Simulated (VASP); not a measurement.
# AlIn2Sb2As (P-3m1) in VASP: a series of runs, part 2 of 2

VASP 6.6.1.

## Step 5: Relaxation of cell and atoms, PBE

This run uses another cell than the first one, of 24.85 Å³/atom.

File INCAR:

```
ALGO = Normal ; EDIFF = 1E-6
EDIFFG = -0.04 ; ENCUT = 600
GGA = PE ; IBRION = 2
ISIF = 3 ; ISMEAR = 0
LASPH = True ; LCHARG = False
LREAL = False ; LWAVE = False
NELM = 80 ; NSW = 90
PREC = Accurate ; SIGMA = 0.1
```

File KPOINTS:

```
k-points
0
Gamma
  6 6 4
```

File POSCAR:

```
AlIn2Sb2As
1.0
    4.9148011969      0.0000000000      0.0000000000
   -2.4574005985      4.2563426911      0.0000000000
    0.0000000000      0.0000000000      7.1280507624
Al In Sb As
1 2 2 1
Direct
    0.0000000000      0.0000000000      0.0000000000
    0.3333333333      0.6666666667      0.3575302761
    0.6666666667      0.3333333333      0.6424697239
    0.3333333333      0.6666666667      0.8685483439
    0.6666666667      0.3333333333      0.1314516561
    0.0000000000      0.0000000000      0.5000000000
```

Potentials or basis: VASP PAW PBE potentials, release 64 (Al, In_d, Sb, As).

Command:

```console
cat potpaw_PBE.64/Al/POTCAR potpaw_PBE.64/In_d/POTCAR potpaw_PBE.64/Sb/POTCAR potpaw_PBE.64/As/POTCAR > POTCAR
mpirun -np 1 vasp_std > vasp.out
```

OUTCAR:

```text
EDIFF = 1E-6
   EDIFFG = -0.04
   ENCUT = 600
   GGA = PE
   IBRION = 2
   ISIF = 3
   ISMEAR = 0
   LASPH = True
   LREAL = False
   NELM = 80
   NSW = 90
   PREC = Accurate

 ion  position               nearest neighbor table
   1  0.000  0.000  0.000-   4 2.99   5 2.99   5 2.99   4 2.99   5 2.99   4 2.99
   2  0.333  0.667  0.358-   6 3.01   6 3.01   6 3.01   5 3.26   5 3.26   5 3.26   4 3.49   3 3.49
                             3 3.49   3 3.49   4 3.64
   3  0.667  0.333  0.642-   6 3.01   6 3.01   6 3.01   4 3.26   4 3.26   4 3.26   5 3.49   2 3.49
                             2 3.49   2 3.49   5 3.64
   4  0.333  0.667  0.869-   1 2.99   1 2.99   1 2.99   3 3.26   3 3.26   3 3.26   5 3.40   5 3.40
                             5 3.40   2 3.49   2 3.64
   5  0.667  0.333  0.131-   1 2.99   1 2.99   1 2.99   2 3.26   2 3.26   2 3.26   4 3.40   4 3.40
                             4 3.40   3 3.49   3 3.64
   6  0.000  0.000  0.500-   2 3.01   3 3.01   3 3.01   2 3.01   3 3.01   2 3.01

  LATTYP: Found a hexagonal cell.
 ALAT       =     4.9148011969
 C/A-ratio  =     1.4503233146

  Lattice vectors:

 A1 = (   4.9148011969,   0.0000000000,   0.0000000000)
 A2 = (  -2.4574005985,   4.2563426911,   0.0000000000)
 A3 = (   0.0000000000,   0.0000000000,   7.1280507624)

Analysis of symmetry for initial positions (statically):
=====================================================================
 Subroutine PRICEL returns:
 Original cell was already a primitive cell.

 Routine SETGRP: Setting up the symmetry group for a
 hexagonal supercell.

 Subroutine GETGRP returns: Found 12 space group operations
 (whereof 12 operations were pure point group operations)
 out of a pool of 24 trial point group operations.

[... 288 lines left out ...]

 E-fermi :   7.0755     XC(G=0): -10.0083

 val. band max:        7.0470054831   @ k =   0.3333   0.3333   0.5000
 cond. band min:       7.0880943517   @ k =   0.0000   0.0000   0.2500
 fundamental gap:      0.0410888686
 Fermi energy:         7.0754789711

 k-point     1 :       0.0000    0.0000    0.0000
  band No.  band energies     occupation
      1      -7.6441      2.00000
      2      -7.6160      2.00000
      3      -7.6160      2.00000
      4      -7.5813      2.00000
      5      -7.5813      2.00000
      6      -7.4970      2.00000
[... 685 lines left out ...]
     25       8.5963      0.00000
     26       8.8153      0.00000

[... ionic steps 4 to 43 ...]

--------------------------------------- Ionic step       44  -------------------------------------------

 number of electron      44.0000002 magnetization

------------------------ aborting loop because EDIFF is reached ----------------------------------------
[... 75 lines left out ...]
--------------------------------------- Ionic step       46  -------------------------------------------

 number of electron      44.0000002 magnetization

 Free energy of the ion-electron system (eV)
  ---------------------------------------------------
  ext. energy  EPLUGINS =         0.00000000
  ---------------------------------------------------
  free energy    TOTEN  =       -21.26642991 eV

  energy without entropy =      -21.25702868  energy(sigma->0) =      -21.26172930

 E-fermi :   7.0264     XC(G=0):  -9.9615

 val. band max:        7.0054803385   @ k =   0.3333  -0.0000   0.5000
 cond. band min:       7.1004006151   @ k =   0.0000   0.3333   0.2500
 fundamental gap:      0.0949202766
 Fermi energy:         7.0264074971

 k-point     1 :       0.0000    0.0000    0.0000
  band No.  band energies     occupation
      1      -7.8220      2.00000
      2      -7.7119      2.00000
      3      -7.7119      2.00000
      4      -7.6721      2.00000
      5      -7.6721      2.00000
      6      -7.5766      2.00000
[... 718 lines left out ...]
  FREE ENERGIE OF THE ION-ELECTRON SYSTEM (eV)
  ---------------------------------------------------
  free  energy   TOTEN  =       -21.2664299128 eV

  energy  without entropy=      -21.2570286796  energy(sigma->0) =      -21.26172930

 reached required accuracy - stopping structural energy minimisation
```

OSZICAR:

```text
N       E                     dE             d eps       ncg     rms          rms(c)
DAV:   1     0.364207246350E+03    0.36421E+03   -0.20169E+04  1248   0.189E+03
DAV:   2     0.188070583179E+02   -0.34540E+03   -0.34139E+03  1270   0.426E+02
DAV:   3    -0.189680059597E+02   -0.37775E+02   -0.36986E+02  1602   0.148E+02
DAV:   4    -0.207599911509E+02   -0.17920E+01   -0.17166E+01  1514   0.299E+01
[... 421 lines left out ...]
DAV:   4    -0.212664541501E+02    0.20664E-03   -0.83300E-04  1692   0.356E-01    0.115E-01
DAV:   5    -0.212664374747E+02    0.16675E-04   -0.73862E-05  1920   0.874E-02    0.665E-02
DAV:   6    -0.212664339600E+02    0.35148E-05   -0.31606E-06   990   0.208E-02    0.331E-02
DAV:   7    -0.212664298704E+02    0.40896E-05   -0.14094E-05  1346   0.492E-02    0.566E-03
DAV:   8    -0.212664299128E+02   -0.42357E-07   -0.82714E-07   738   0.751E-03
  46 F= -.21266430E+02 E0= -.21261729E+02  d E =-.492648E-02
```

CONTCAR:

```text
AlIn2Sb2As
   1.00000000000000
     5.3753755592318218   -0.0000000000048633    0.0000000000000006
    -2.6876877796748073    4.6552117892226406   -0.0000000000000008
     0.0000000000000007   -0.0000000000000004    6.0457492124745409
  Al              In              Sb              As
     1     2     2     1
Direct
     0.0000000000000000    0.0000000000000000    0.0000000000000000
     0.3333333332999970    0.6666666667000030    0.4793646859384312
     0.6666666667000030    0.3333333332999970    0.5206353140615688
     0.3333333332999970    0.6666666667000030    0.9846213396885913
     0.6666666667000030    0.3333333332999970    0.0153786603114085
     0.0000000000000000    0.0000000000000000    0.5000000000000000

  0.00000000E+00  0.00000000E+00  0.00000000E+00
  0.00000000E+00  0.00000000E+00  0.00000000E+00
  0.00000000E+00  0.00000000E+00  0.00000000E+00
  0.00000000E+00  0.00000000E+00  0.00000000E+00
  0.00000000E+00  0.00000000E+00  0.00000000E+00
  0.00000000E+00  0.00000000E+00  0.00000000E+00
```

Run time: 31 min. Hardware: 1 thread of Intel Xeon 6975P-C (Granite Rapids), shared host; peak memory 0.43 GiB.

Results:

* Free energy: -21.2664 eV
* Relaxed volume: 25.21 Å³/atom
* Relaxed cell: a = 5.375 Å, b = 5.375 Å, c = 6.046 Å, α = 90.00°, β = 90.00°, γ = 120.00°
* Space group after relaxing (to 0.1 Å): P-3m1 (No. 164)
* Energy gained by relaxing: 106.7 meV/atom
* Ionic steps: 46
* Pressure after relaxing: 0.0 GPa
* Largest force after relaxing: 0.023 eV/Å

Forces on the atoms (eV/Å):
```
Al   0.000  0.000  0.000
In   0.000  0.000  0.008
In   0.000  0.000 -0.008
Sb   0.000  0.000  0.023
Sb   0.000  0.000 -0.023
As   0.000  0.000  0.000
```

Stress tensor (GPa, compression positive):
```
 0.04  0.00  0.00
 0.00  0.04  0.00
 0.00  0.00 -0.10
```

The path:
```csv
step,energy change (eV),largest force (eV/Å),pressure (GPa),volume (Å³)
1,0.0000,0.1237,0.33,149.11
3,-0.0100,0.1843,-0.81,152.38
5,-0.0192,0.1899,-0.93,152.63
7,-0.0548,0.2274,-1.26,153.53
9,-0.1617,0.7392,-1.09,153.77
11,-0.1796,0.8083,-0.75,152.73
13,-0.2746,0.6872,0.96,147.16
15,-0.2921,0.5922,2.25,143.84
17,-0.3785,0.2845,1.45,145.49
19,-0.4379,0.5504,0.32,148.57
21,-0.5102,0.4217,-1.07,152.79
23,-0.5362,0.2782,-0.94,152.74
25,-0.5829,0.2520,0.47,149.84
27,-0.5977,0.1254,0.00,151.47
29,-0.6005,0.0950,-0.25,151.99
31,-0.6008,0.2230,0.01,150.51
33,-0.6084,0.1116,0.11,150.59
35,-0.6117,0.1038,0.25,150.29
37,-0.6190,0.0333,-0.46,152.80
39,-0.6212,0.0346,-0.32,152.31
41,-0.6303,0.1077,-0.30,152.28
43,-0.6336,0.1252,-0.05,151.54
45,-0.6386,0.0649,0.14,150.91
46,-0.6403,0.0229,-0.01,151.29
```

Final structure:
```
Al In Sb As
1.0
     5.37538    0.00000    0.00000
    -2.68769    4.65521    0.00000
     0.00000    0.00000    6.04575
Al In Sb As
1 2 2 1
Direct
  0.00000 0.00000 0.00000
  0.33333 0.66667 0.47936
  0.66667 0.33333 0.52064
  0.33333 0.66667 0.98462
  0.66667 0.33333 0.01538
  0.00000 0.00000 0.50000
```

Levels at points of the mesh, in eV from the Fermi level:
| k point | band 18 | band 19 | band 20 | band 21 | band 22 | band 23 | band 24 | band 25 | band 26 |
| --- | --- | --- | --- | --- | --- | --- | --- | --- | --- |
| (0.00, 0.00, 0.00) | -2.83 | -2.83 | -1.92 | -1.05 | -0.95 | -0.77 | -0.77 | -0.61 | 0.33 |
| (0.50, 0.00, 0.00) | -3.31 | -3.16 | -2.58 | -1.67 | 0.52 | 0.97 | 1.73 | 2.07 | 3.04 |
| (0.00, 0.00, 0.50) | -2.82 | -2.17 | -2.17 | -1.86 | -1.86 | -0.73 | -0.54 | -0.54 | -0.50 |
| (0.50, 0.00, 0.50) | -3.48 | -0.75 | -0.45 | 0.84 | 1.18 | 1.75 | 1.91 | 1.97 | 2.05 |

Caveat: the highest band is partly filled, so the run has too few bands; a cell axis changed by over 15 % at a fixed basis, so the end point is rough; spin-orbit coupling is left out, which moves the levels of the heavy elements.

## Step 6: The runs side by side

```tsv
task	cell	k mesh	cutoff (eV)	gap on the mesh (eV)	pressure (GPa)	relaxed volume (Å³/atom)	largest force (eV/Å)
single point	a = 4.492, b = 4.492, c = 7.542 Å, angles 90.0, 90.0, 120.0°, 6 atoms, atomic positions A	6 × 6 × 2	520	none	23.3	-	2.99
single point	a = 4.915, b = 4.915, c = 7.128 Å, angles 90.0, 90.0, 120.0°, 6 atoms, atomic positions B	6 × 6 × 2	520	none	0.0	-	0.02
relaxation of cell and atoms	relaxed from a = 4.492, b = 4.492, c = 7.542 Å, angles 90.0, 90.0, 120.0°, 6 atoms, atomic positions A	6 × 6 × 2	600	none	0.0	25.51	0.03
relaxation of cell and atoms	relaxed from a = 4.915, b = 4.915, c = 7.128 Å, angles 90.0, 90.0, 120.0°, 6 atoms, atomic positions B	6 × 6 × 4	600	-	0.0	25.21	0.02
```

Alike in all rows: level PBE; potentials or basis VASP PAW PBE potentials, release 64 (Al, In_d, Sb, As); no spin polarisation; smearing gaussian 0.1 eV.

Caveats: some runs use coarse meshes; spin-orbit coupling is left out, which moves the levels of the heavy elements; the highest band is partly filled, so the run has too few bands (at least some runs); forces of over 1 eV/Å act on the atoms, so gaps and moduli don't describe the material at rest (at least some runs); the volume moved by over 15 % at a fixed basis, so the end points are rough (at least some runs); a cell axis changed by over 15 % at a fixed basis, so the end point is rough (at least some runs).

Absolute energies hang on the potentials; compare differences alone.

The gap in the log of VASP goes by the Fermi energy; the results here count the filled bands.